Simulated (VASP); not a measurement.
# Ta (Fm-3m) in VASP: single point with PBE

Aim: the single point of Ta with PBE.

Everything below comes from runs of VASP 6.6.1. Logs are shortened: lines on timing, memory, paths and dates and some standing lists are left out, and cuts for length are marked.

**1. The cell of the first run**

The structure is cubic, space group Fm-3m (No. 225). The conventional cell has a = 6.360 Å, b = 6.360 Å, c = 6.360 Å, α = 90.00°, β = 90.00°, γ = 90.00°. Within 3.6 Å of Ta (site symmetry m-3m) lie 8 Ta at 2.75 Å. Within 3.6 Å of Ta (site symmetry -43m) lie 10 Ta at 2.75 to 3.18 Å.

The cell was generated, and may not be a known phase.

**2. Single point, PBE**

INCAR reads:

```
SYSTEM = Ta
PREC     = Accurate       ! precision mode
ENCUT    = 500            ! plane-wave cutoff, eV
EDIFF    = 1E-6           ! SCF threshold, eV
ISMEAR   = 0              ! smearing method
SIGMA    = 0.1            ! smearing width, eV
LREAL    = .FALSE.        ! projectors in reciprocal space
LASPH    = .TRUE.         ! aspherical terms in the spheres
NELM     = 120            ! most SCF steps
ALGO     = Normal         ! electronic algorithm
ISIF     = 2              ! what is computed and relaxed
LWAVE    = .FALSE.        ! write WAVECAR
LCHARG   = .FALSE.        ! write CHGCAR
GGA      = PE             ! functional
NBANDS   = 24             ! bands
GGA_COMPAT= .FALSE.
```

KPOINTS reads:

```
Automatic mesh
0
G
  12 12 12
  0 0 0
```

POSCAR reads:

```
Ta
1.0
    0.0000000000      3.1797885542      3.1797885542
    3.1797885542      0.0000000000      3.1797885542
    3.1797885542      3.1797885542      0.0000000000
Ta
3
Direct
    0.5000000000      0.5000000000      0.5000000000
    0.2500000000      0.2500000000      0.2500000000
    0.7500000000      0.7500000000      0.7500000000
```

Potentials or basis: VASP PAW PBE potentials, release 64 (Ta_pv).

Started as:

```sh
cat potpaw_PBE.64/Ta_pv/POTCAR > POTCAR
mpirun -np 1 vasp_std > vasp.out
```

OUTCAR:

```text
SYSTEM = Ta
   PREC = Accurate
   ENCUT = 500
   EDIFF = 1E-6
   ISMEAR = 0
   LREAL = .FALSE.
   LASPH = .TRUE.
   NELM = 120
   ISIF = 2
   GGA = PE

 ion  position               nearest neighbor table
   1  0.500  0.500  0.500-   2 2.75   2 2.75   2 2.75   2 2.75   3 2.75   3 2.75   3 2.75   3 2.75

   2  0.250  0.250  0.250-   1 2.75   1 2.75   1 2.75   1 2.75   3 3.18   3 3.18   3 3.18   3 3.18
                             3 3.18   3 3.18
   3  0.750  0.750  0.750-   1 2.75   1 2.75   1 2.75   1 2.75   2 3.18   2 3.18   2 3.18   2 3.18
                             2 3.18   2 3.18

  LATTYP: Found a face centered cubic cell.
 ALAT       =     6.3595771084

  Lattice vectors:

 A1 = (   0.0000000000,   3.1797885542,   3.1797885542)
 A2 = (   3.1797885542,   0.0000000000,   3.1797885542)
 A3 = (   3.1797885542,   3.1797885542,   0.0000000000)

Analysis of symmetry for initial positions (statically):
=====================================================================
 Subroutine PRICEL returns:
 Original cell was already a primitive cell.

 Routine SETGRP: Setting up the symmetry group for a
 face centered cubic supercell.

 Subroutine GETGRP returns: Found 48 space group operations
 (whereof 48 operations were pure point group operations)
 out of a pool of 48 trial point group operations.

The static configuration has the point symmetry O_h .

Analysis of symmetry for dynamics (positions and initial velocities):
=====================================================================
 Subroutine PRICEL returns:
 Original cell was already a primitive cell.

 Routine SETGRP: Setting up the symmetry group for a
 face centered cubic supercell.

 Subroutine GETGRP returns: Found 48 space group operations
 (whereof 48 operations were pure point group operations)
 out of a pool of 48 trial point group operations.

The dynamic configuration has the point symmetry O_h .

 Subroutine INISYM returns: Found 48 space group operations
 (whereof 48 operations are pure point group operations),
 and found     1 'primitive' translations

----------------------------------------------------------------------------------------

                                     Primitive cell

  volume of cell :      64.3020

  direct lattice vectors                    reciprocal lattice vectors
     0.000000000  3.179788554  3.179788554    -0.157243160  0.157243160  0.157243160
     3.179788554  0.000000000  3.179788554     0.157243160 -0.157243160  0.157243160
     3.179788554  3.179788554  0.000000000     0.157243160  0.157243160 -0.157243160

[... 85 lines left out ...]
   EDIFF  = 0.1E-05   stopping-criterion for ELM
   LREAL  =      F    real-space projection
   EDIFFG = 0.1E-04   stopping-criterion for IOM
   NSW    =      0    number of steps for IOM
   IBRION =     -1    ionic relax: 0-MD 1-quasi-New 2-CG
   NFREE  =      0    steps in history (QN), initial steepest desc. (CG)
   ISIF   =      2    stress and relaxation
   ISYM   =      2    0-nonsym 1-usesym 2-fastsym
   POTIM  = 0.5000    time-step for ionic-motion
   TEBEG  =    0.0;   TEEND  =   0.0 temperature during run
   PSTRESS=    0.0 pullay stress
   NELECT =      33.0000    total number of electrons
   NUPDOWN=      -1.0000    fix difference up-down
   EMIN   =  10.00;   EMAX   =-10.00  energy-range for DOS
   EFERMI =   0.00;   METHOD = LEGACY
   ISMEAR =     0;   SIGMA  =   0.10  broadening in eV -4-tet -1-fermi 0-gaus
   EFERMI_NEDOS =   21; number of points for ismear=-14 and -15
   IALGO  =     38    algorithm
   IMIX   =      4    mixing-type and parameters
     AMIX     =   0.40;   BMIX     =  1.00
     AMIX_MAG =   1.60;   BMIX_MAG =  1.00
  volume/ion in A,a.u.               =      21.43       144.64
  Fermi-wavevector in a.u.,A,eV,Ry     =   1.310704  2.476871 23.374055  1.717945
  Thomas-Fermi vector in A             =   2.441216
   LORBIT       =      0    0 simple, 1 ext, 2 COOP (PROOUT), +10 PAW based schemes
   GGA     = PE    functional components
   LHFCALC =     F    Hartree Fock is set to
   AEXX    =    0.0000 exact exchange contribution
   IVDW    =     0    specifies the selected vdW correction
   LEPSILON=     F    determine dielectric tensor
   LRPA    =     F    only Hartree local field effects (RPA)
 non-spin polarized calculation
 Gauss-broadening in eV      SIGMA  =   0.10
  energy-cutoff  :      500.00
  volume of cell :       64.30
 maximum number of plane-waves:      1660
 NGX is ok and might be reduce to    36

 number of electron      33.0000001 magnetization

 Free energy of the ion-electron system (eV)
  ---------------------------------------------------
  ext. energy  EPLUGINS =         0.00000000
  ---------------------------------------------------
  free energy    TOTEN  =       -32.74132500 eV

  energy without entropy =      -32.72774209  energy(sigma->0) =      -32.73453355

 E-fermi :   4.2249     XC(G=0): -11.5167

 val. band max:        4.2008559296   @ k =  -0.3333   0.3333   0.1667
 cond. band min:       4.2467750106   @ k =   0.5000   0.0833   0.0000
 fundamental gap:      0.0459190810
 Fermi energy:         4.2248737410

 k-point     1 :       0.0000    0.0000    0.0000
  band No.  band energies     occupation
      1     -30.0945      2.00000
      2     -30.0945      2.00000
      3     -30.0945      2.00000
      4     -30.0066      2.00000
      5     -30.0066      2.00000
      6     -30.0066      2.00000
[... 637 lines left out ...]
     23       8.5913      0.00000
     24       8.9361      0.00000

 [... further k-points ...]

------------------------ aborting loop because EDIFF is reached ----------------------------------------

  FORCE on cell =-STRESS in cart. coord.  units (eV):
  Direction    XX          YY          ZZ          XY          YZ          ZX
  --------------------------------------------------------------------------------------
  -------------------------------------------------------------------------------------
  Total        0.0266205      0.0266205      0.0266205      0.0000000      0.0000000      0.0000000
  in kB        0.6632883      0.6632883      0.6632883      0.0000000      0.0000000      0.0000000
  external PRESSURE =       0.6632883 kB  Pullay stress =       0.0000000 kB

 VOLUME and BASIS-vectors are now :
 -----------------------------------------------------------------------------
  energy-cutoff  :      500.00
  volume of cell :       64.30
      direct lattice vectors                 reciprocal lattice vectors
     0.000000000  3.179788554  3.179788554    -0.157243160  0.157243160  0.157243160
     3.179788554  0.000000000  3.179788554     0.157243160 -0.157243160  0.157243160
     3.179788554  3.179788554  0.000000000     0.157243160  0.157243160 -0.157243160

 POSITION                                       TOTAL-FORCE (eV/Angst)
 -----------------------------------------------------------------------------------
      3.17979      3.17979      3.17979        -0.000000     -0.000000     -0.000000
      1.58989      1.58989      1.58989         0.000000      0.000000      0.000000
      4.76968      4.76968      4.76968         0.000000      0.000000     -0.000000
 -----------------------------------------------------------------------------------
    total drift:                                0.000000      0.000000      0.000000

  FREE ENERGIE OF THE ION-ELECTRON SYSTEM (eV)
  ---------------------------------------------------
  free  energy   TOTEN  =       -32.7413249974 eV

  energy  without entropy=      -32.7277420945  energy(sigma->0) =      -32.73453355
```

OSZICAR:

```text
N       E                     dE             d eps       ncg     rms          rms(c)
DAV:   1     0.284305307922E+03    0.28431E+03   -0.18035E+04  3512   0.133E+03
DAV:   2    -0.250397295522E+02   -0.30935E+03   -0.29865E+03  4016   0.393E+02
DAV:   3    -0.339258304322E+02   -0.88861E+01   -0.85153E+01  4608   0.622E+01
DAV:   4    -0.340629473095E+02   -0.13712E+00   -0.13692E+00  3936   0.769E+00
DAV:   5    -0.340661830329E+02   -0.32357E-02   -0.32334E-02  4672   0.932E-01    0.208E+01
DAV:   6    -0.330554791624E+02    0.10107E+01   -0.45703E+00  4744   0.212E+01    0.113E+01
DAV:   7    -0.328148142895E+02    0.24066E+00   -0.11154E+00  4112   0.768E+00    0.567E+00
DAV:   8    -0.327431545309E+02    0.71660E-01   -0.27457E-01  4288   0.443E+00    0.474E-01
DAV:   9    -0.327415501368E+02    0.16044E-02   -0.21458E-02  4440   0.965E-01    0.199E-01
DAV:  10    -0.327413120112E+02    0.23813E-03   -0.15000E-03  4280   0.346E-01    0.737E-02
DAV:  11    -0.327413248959E+02   -0.12885E-04   -0.78925E-05  4016   0.784E-02    0.101E-02
DAV:  12    -0.327413249974E+02   -0.10144E-06   -0.40947E-06  4056   0.162E-02
   1 F= -.32741325E+02 E0= -.32734534E+02  d E =-.135829E-01
```

stdout:

```text
POSCAR found type information on POSCAR Ta
 POSCAR found :  1 types and       3 ions
 scaLAPACK will be used
 LDA part: xc-table for (Slater+PW92), standard interpolation
 POSCAR, INCAR and KPOINTS ok, starting setup
 FFT: planning ... GRIDC
 FFT: planning ... GRID_SOFT
 FFT: planning ... GRID
 WAVECAR not read
 entering main loop
```

Wall time 1.8 min (1 thread of Intel Xeon (Emerald Rapids), shared host); peak memory 0.25 GiB.

Results:

```
Free energy            : -32.7413 eV
Pressure               : 0.1 GPa
Band gap on the k mesh : zero (an odd number of electrons rules out a gap without spin polarisation)
```

Levels at points of the mesh, in eV from the Fermi level:
```csv
k point,band 14,band 15,band 16,band 17,band 18,band 19
"(0.00, 0.00, 0.00)",-1.30,-1.30,-0.34,-0.34,-0.34,4.05
"(0.50, 0.00, 0.00)",-1.63,-1.24,-1.24,-0.12,-0.12,1.04
"(0.50, 0.50, 0.00)",-1.25,-1.05,-1.05,1.33,1.33,1.38
```

Caveat: spin-orbit coupling is left out, which moves the levels of the heavy elements.

The gap in the log of VASP goes by the Fermi energy; the results here count the filled bands.